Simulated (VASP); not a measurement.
# Li in VASP: single point with PBEsol

Aim: the single point of Li with PBEsol.

Everything below comes from runs of VASP 6.6.1. Logs are shortened: lines on timing, memory, paths and dates and some standing lists are left out, and cuts for length are marked.

### 1 The cell of the first run

The cell holds a molecule in a box, 1 atom: a = 15.000 Å, b = 15.500 Å, c = 16.000 Å, α = 90.00°, β = 90.00°, γ = 90.00°.

### 2 Single point, PBEsol, collinear spin

Input file INCAR:

```
SYSTEM = Li
PREC = Accurate
ENCUT = 520
EDIFF = 1E-6
ISMEAR = 0
SIGMA = 0.005
LREAL = .False.
LASPH = .True.
NELM = 150
ALGO = Normal
ISIF = 2
LWAVE = .False.
LCHARG = .False.
ISPIN = 2
MAGMOM = 1
LORBIT = 11
GGA = PS
NBANDS = 12
ISYM = 0
```

Input file KPOINTS:

```
regular mesh
0
Gamma
  1 1 1
  0 0 0
```

Input file POSCAR:

```
Li
1.0
   15.0000000000      0.0000000000      0.0000000000
    0.0000000000     15.5000000000      0.0000000000
    0.0000000000      0.0000000000     16.0000000000
Li
1
Direct
    0.5000000000      0.5000000000      0.5000000000
```

Potentials or basis: VASP PAW PBE potentials, release 64 (Li_sv).

Run with:

```bash
$ cat potpaw_PBE.64/Li_sv/POTCAR > POTCAR
$ mpirun -np 1 vasp_gam > vasp.out
```

OUTCAR:

```text
SYSTEM = Li
   PREC = Accurate
   ENCUT = 520
   EDIFF = 1E-6
   ISMEAR = 0
   LREAL = .False.
   LASPH = .True.
   NELM = 150
   ISIF = 2
   ISPIN = 2
   LORBIT = 11
   GGA = PS
   ISYM = 0

 ion  position               nearest neighbor table
   1  0.500  0.500  0.500-

IMPORTANT INFORMATION: All symmetrisations will be switched off!
NOSYMM: (Re-)initialisation of all symmetry stuff for point group C_1.

----------------------------------------------------------------------------------------

                                     Primitive cell

  volume of cell :    3720.0000

  direct lattice vectors                    reciprocal lattice vectors
    15.000000000  0.000000000  0.000000000     0.066666667  0.000000000  0.000000000
     0.000000000 15.500000000  0.000000000     0.000000000  0.064516129  0.000000000
     0.000000000  0.000000000 16.000000000     0.000000000  0.000000000  0.062500000

  length of vectors
    15.000000000 15.500000000 16.000000000     0.066666667  0.064516129  0.062500000

  position of ions in fractional coordinates (direct lattice)
     0.500000000  0.500000000  0.500000000

  ion indices of the primitive-cell ions
   primitive index   ion index
                 1           1

----------------------------------------------------------------------------------------

 KPOINTS: regular mesh

Automatic generation of k-mesh.
 Grid dimensions read from file:
 generate k-points for:    1    1    1

 Generating k-lattice:

  Cartesian coordinates                     Fractional coordinates (reciprocal lattice)
     0.066666667  0.000000000  0.000000000     1.000000000  0.000000000  0.000000000
     0.000000000  0.064516129  0.000000000     0.000000000  1.000000000  0.000000000
     0.000000000  0.000000000  0.062500000     0.000000000  0.000000000  1.000000000

  Length of vectors
     0.066666667  0.064516129  0.062500000

  Shift w.r.t. Gamma in fractional coordinates (k-lattice)
     0.000000000  0.000000000  0.000000000

 Subroutine IBZKPT returns following result:
 ===========================================

 Found      1 irreducible k-points:

 Following reciprocal coordinates:
            Coordinates               Weight
  0.000000  0.000000  0.000000      1.000000
   k-points           NKPTS =      1   k-points in BZ     NKDIM =      1   number of bands    NBANDS=     12
   number of dos      NEDOS =    301   number of ions     NIONS =      1
   total plane-waves  NPLWV = ******
   dimension x,y,z NGX =   112 NGY =  120 NGZ =  120
   dimension x,y,z NGXF=   224 NGYF=  240 NGZF=  240
   ions per type =               1
   NGX,Y,Z   is equivalent  to a cutoff of  12.41, 12.87, 12.47 a.u.
   NGXF,Y,Z  is equivalent  to a cutoff of  24.83, 25.74, 24.94 a.u.
 SYSTEM =  Li
   PREC   = accura    normal or accurate (medium, high low for compatibility)
   ISTART =      0    job   : 0-new  1-cont  2-samecut
   ICHARG =      2    charge: 1-file 2-atom 10-const
   ISPIN  =      2    spin polarized calculation?
   LNONCOLLINEAR =      F non collinear calculations
   LSORBIT =      F    spin-orbit coupling
   LASPH  =      T    aspherical Exc in radial PAW
   ENCUT  =  520.0 eV  38.22 Ry    6.18 a.u.  27.89 28.82 29.75*2*pi/ulx,y,z
   NELM   =    150;   NELMIN=  2; NELMDL= -5     # of ELM steps
   EDIFF  = 0.1E-05   stopping-criterion for ELM
   LREAL  =      F    real-space projection
   EDIFFG = 0.1E-04   stopping-criterion for IOM
   NSW    =      0    number of steps for IOM
   IBRION =     -1    ionic relax: 0-MD 1-quasi-New 2-CG
   NFREE  =      0    steps in history (QN), initial steepest desc. (CG)
   ISIF   =      2    stress and relaxation
   ISYM   =      0    0-nonsym 1-usesym 2-fastsym
   POTIM  = 0.5000    time-step for ionic-motion
   TEBEG  =    0.0;   TEEND  =   0.0 temperature during run
   PSTRESS=    0.0 pullay stress
   NELECT =       3.0000    total number of electrons
   NUPDOWN=      -1.0000    fix difference up-down
   EMIN   =  10.00;   EMAX   =-10.00  energy-range for DOS
   EFERMI =   0.00;   METHOD = LEGACY
   ISMEAR =     0;   SIGMA  =   0.01  broadening in eV -4-tet -1-fermi 0-gaus
   EFERMI_NEDOS =   21; number of points for ismear=-14 and -15
   IALGO  =     38    algorithm
   IMIX   =      4    mixing-type and parameters
     AMIX     =   0.40;   BMIX     =  1.00
     AMIX_MAG =   1.60;   BMIX_MAG =  1.00
  volume/ion in A,a.u.               =    3720.00     25103.80
  Fermi-wavevector in a.u.,A,eV,Ry     =   0.152382  0.287961  0.315932  0.023220
  Thomas-Fermi vector in A             =   0.832379
   LORBIT       =     11    0 simple, 1 ext, 2 COOP (PROOUT), +10 PAW based schemes
   GGA     = PS    functional components
   LHFCALC =     F    Hartree Fock is set to
   AEXX    =    0.0000 exact exchange contribution
   IVDW    =     0    specifies the selected vdW correction
   LEPSILON=     F    determine dielectric tensor
   LRPA    =     F    only Hartree local field effects (RPA)
 spin polarized calculation
 Gauss-broadening in eV      SIGMA  =   0.01
  energy-cutoff  :      520.00
  volume of cell :     3720.00
 maximum number of plane-waves:     50071
 NGX is ok and might be reduce to   112

 number of electron       2.9999996 magnetization       1.0000001

 Free energy of the ion-electron system (eV)
  ---------------------------------------------------
  ext. energy  EPLUGINS =         0.00000000
  ---------------------------------------------------
  free energy    TOTEN  =        -0.28637378 eV

  energy without entropy =       -0.28637378  energy(sigma->0) =       -0.28637378

 E-fermi :  -3.0936     XC(G=0):  -0.1811

 val. band max:       -3.1170531500   @ k =   0.0000   0.0000   0.0000
 cond. band min:      -1.2586078469   @ k =   0.0000   0.0000   0.0000
 fundamental gap:      1.8584453031
 Fermi energy:        -3.0936313884

 spin component 1

 k-point     1 :       0.0000    0.0000    0.0000
  band No.  band energies     occupation
      1     -51.1525      1.00000
      2      -3.1171      1.00000
      3      -1.2586      0.00000
      4      -1.2579      0.00000
      5      -1.2569      0.00000
      6      -0.2051      0.00000
      7       0.3085      0.00000
      8       0.3230      0.00000
      9       0.4337      0.00000
     10       0.4716      0.00000
     11       0.5136      0.00000
     12       0.5694      0.00000
 Fermi energy:        -3.0936313884

 spin component 2

 k-point     1 :       0.0000    0.0000    0.0000
  band No.  band energies     occupation
      1     -50.9504      1.00000
      2      -0.0160      0.00000
      3       0.2370      0.00000
      4       0.6390      0.00000
      5       0.6474      0.00000
      6       0.6876      0.00000
      7       0.6901      0.00000
      8       0.7271      0.00000
      9       0.9238      0.00000
     10       1.2663      0.00000
     11       1.2713      0.00000
     12       1.3040      0.00000

------------------------ aborting loop because EDIFF is reached ----------------------------------------

  FORCE on cell =-STRESS in cart. coord.  units (eV):
  Direction    XX          YY          ZZ          XY          YZ          ZX
  --------------------------------------------------------------------------------------
  -------------------------------------------------------------------------------------
  Total       -0.0201927     -0.0209278     -0.0198215     -0.0000010     -0.0000012      0.0000006
  in kB       -0.0086969     -0.0090134     -0.0085370     -0.0000004     -0.0000005      0.0000003
  external PRESSURE =      -0.0087491 kB  Pullay stress =       0.0000000 kB

 VOLUME and BASIS-vectors are now :
 -----------------------------------------------------------------------------
  energy-cutoff  :      520.00
  volume of cell :     3720.00
      direct lattice vectors                 reciprocal lattice vectors
    15.000000000  0.000000000  0.000000000     0.066666667  0.000000000  0.000000000
     0.000000000 15.500000000  0.000000000     0.000000000  0.064516129  0.000000000
     0.000000000  0.000000000 16.000000000     0.000000000  0.000000000  0.062500000

 POSITION                                       TOTAL-FORCE (eV/Angst)
 -----------------------------------------------------------------------------------
      7.50000      7.75000      8.00000         0.000003      0.000000     -0.000002
 -----------------------------------------------------------------------------------
    total drift:                                0.000003      0.000000     -0.000002

  FREE ENERGIE OF THE ION-ELECTRON SYSTEM (eV)
  ---------------------------------------------------
  free  energy   TOTEN  =        -0.2863737833 eV

  energy  without entropy=       -0.2863737833  energy(sigma->0) =       -0.28637378

 total charge

# of ion       s       p       d       tot
------------------------------------------
    1        2.035   0.000   0.000   2.035

 magnetization (x)

# of ion       s       p       d       tot
------------------------------------------
    1        0.054   0.000   0.000   0.054
```

OSZICAR:

```text
N       E                     dE             d eps       ncg     rms          rms(c)
DAV:   1     0.674449509015E+01    0.67445E+01   -0.11701E+03    48   0.853E+01
DAV:   2     0.261182256814E+01   -0.41327E+01   -0.40861E+01    88   0.240E+01
[... 22 lines left out ...]
DAV:  25    -0.286325440800E+00   -0.21566E-04   -0.77812E-07    60   0.388E-03    0.122E-03
DAV:  26    -0.286346674014E+00   -0.21233E-04   -0.60511E-07    60   0.354E-03    0.377E-04
DAV:  27    -0.286342948711E+00    0.37253E-05   -0.15677E-07    60   0.155E-03    0.450E-05
DAV:  28    -0.286366392200E+00   -0.23443E-04   -0.84923E-07    52   0.256E-03    0.707E-05
DAV:  29    -0.286373630058E+00   -0.72379E-05   -0.62219E-08    64   0.831E-04    0.386E-05
DAV:  30    -0.286373783274E+00   -0.15322E-06   -0.34031E-08    84   0.634E-04
   1 F= -.28637378E+00 E0= -.28637378E+00  d E =-.416460E-12  mag=     1.0000
```

stdout:

```text
POSCAR found type information on POSCAR Li
 POSCAR found :  1 types and       1 ions
 scaLAPACK will be used
 -----------------------------------------------------------------------------
|                                                                             |
|                                                                             |
|     You enforced a specific xc type in the INCAR file but a different       |
|     I HOPE YOU KNOW WHAT YOU ARE DOING!                                     |
|                                                                             |
 -----------------------------------------------------------------------------

 LDA part: xc-table for (Slater+PW92), standard interpolation
 POSCAR, INCAR and KPOINTS ok, starting setup
 FFT: planning ... GRIDC
 FFT: planning ... GRID_SOFT
 FFT: planning ... GRID
 WAVECAR not read
 entering main loop
```

It took 12 min on 1 thread of AMD EPYC 7R43 (Zen 3), shared host; peak memory 3.3 GiB.

Results:

| Property | Result |
| --- | --- |
| Free energy | -0.2864 eV |
| Gap between the frontier levels | 1.86 eV |
| Net moment | 1.00 μB per cell |
| Site moments | Li +0.05 μB |
| Valence electrons inside the program's atomic spheres | Li 2.04 |

Caveat: the cutoff is under 1.25 times the usual one of these potentials, so pressure, stress and relaxed cells hold a basis-set (Pulay) error; the PAW data sets were made with another functional, which shifts forces and pressure a little.
